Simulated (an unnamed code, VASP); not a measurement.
## One calculation of BN, two programs

```
CELL_PARAMETERS angstrom
2.48884 0.00000 0.00000
-1.24442 2.15540 0.00000
0.00000 0.00000 6.53243
ATOMIC_POSITIONS crystal
B 0.33333 0.66667 0.25000
B 0.66667 0.33333 0.75000
N 0.33333 0.66667 0.75000
N 0.66667 0.33333 0.25000
```

Alike in both runs: functional LDA; k mesh 9 × 9 × 4; occupations gaussian, width 0.1 eV; no spin polarisation.

The unnamed code relaxed the structure, and its values are those at the end. VASP's run is a single point on that final structure, the one shown.

```csv
,VASP,unnamed code
version,VASP 6.6.1,unnamed code
potentials or method,"VASP PAW LDA potentials, release 64 (B, N), cutoff 600 eV","scalar-relativistic, plane waves, PAW"
valence electrons in the cell,16,16
```

VASP gave:

```
gap on the k mesh at the Fermi level (eV) : 4.22
least direct gap on the mesh (eV)         : 4.50
pressure (GPa)                            : 0.2
```

Question: Which values does the unnamed code return?

Answer: gap on the k mesh at the Fermi level (eV): 4.23; least direct gap on the mesh (eV): 4.51; pressure (GPa): -0.2.

LDA's correlation is that of Perdew and Zunger in VASP and of Perdew and Wang (1992) in the unnamed code.

How long it took:

- unnamed code: 3.8 s of wall time on 2 threads of an Intel Xeon Platinum 8488C (Sapphire Rapids), started by `dft run input.yaml --threads 2 --pin off --max-ram 5120MiB --backend cpu --events-out ev --progress --plain --runs-dir out`.

Each run was timed once on a shared host, so it is rough. The unnamed code's time covers its whole relaxation, of 5 steps. The unnamed code was a development build. These times show the scale of the cost.
